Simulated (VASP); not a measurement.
A run of VASP 6.6.1 is set up as follows.

Contents of INCAR:

```
ALGO = Normal
DIPOL = 0.5 0.5 0.500
EDIFF = 1E-6
EFIELD = 0.3
ENCUT = 400
GGA = PS
GGA_COMPAT = F
IDIPOL = 3
ISIF = 2
ISMEAR = 0
LASPH = T
LCHARG = F
LDIPOL = T
LREAL = F
LWAVE = F
NBANDS = 25
NELM = 120
NELMDL = -8
PREC = Accurate
SIGMA = 0.1
```

KPOINTS

```
k-points
0
Gamma
  9 9 1
```

POSCAR

```
PtSe4
1.0
    3.7603063796      0.0000000000      0.0000000000
   -1.8801531898      3.2565208507      0.0000000000
    0.0000000000      0.0000000000     22.1900263333
Se Pt
4 1
Direct
    0.3333333333      0.6666666667      0.3379896845
    0.6666666667      0.3333333333      0.4428469366
    0.3333333333      0.6666666667      0.5571530634
    0.6666666667      0.3333333333      0.6620103155
    0.0000000000      0.0000000000      0.5000000000
```

Potentials or basis: VASP PAW PBE potentials, release 64 (Se, Pt).

Launch:

```console
$ cat potpaw_PBE.64/Se/POTCAR potpaw_PBE.64/Pt/POTCAR > POTCAR
$ mpirun -np 1 vasp_std > vasp.out
```

Q: Estimate the band gap on the k mesh.

A: Zero (bands 17 and 18 overlap by 1.10 eV).

Q: Estimate the largest force.

A: 0.924 eV/Å.

Forces in eV/Å, atoms in the order of the input:
```
Se   0.000  0.000  0.770
Se   0.000  0.000 -0.924
Se   0.000  0.000  0.890
Se   0.000  0.000 -0.752
Pt   0.000  0.000  0.017
```

Caveat: the PAW data sets were made with another functional, which shifts forces and pressure a little; spin-orbit coupling is left out, which moves the levels of the heavy elements.

Run time: the PBEsol single point behind this (5 atoms in its input) took 4.5 min on one MPI rank of Intel Xeon 8481C. The host was shared with other jobs.
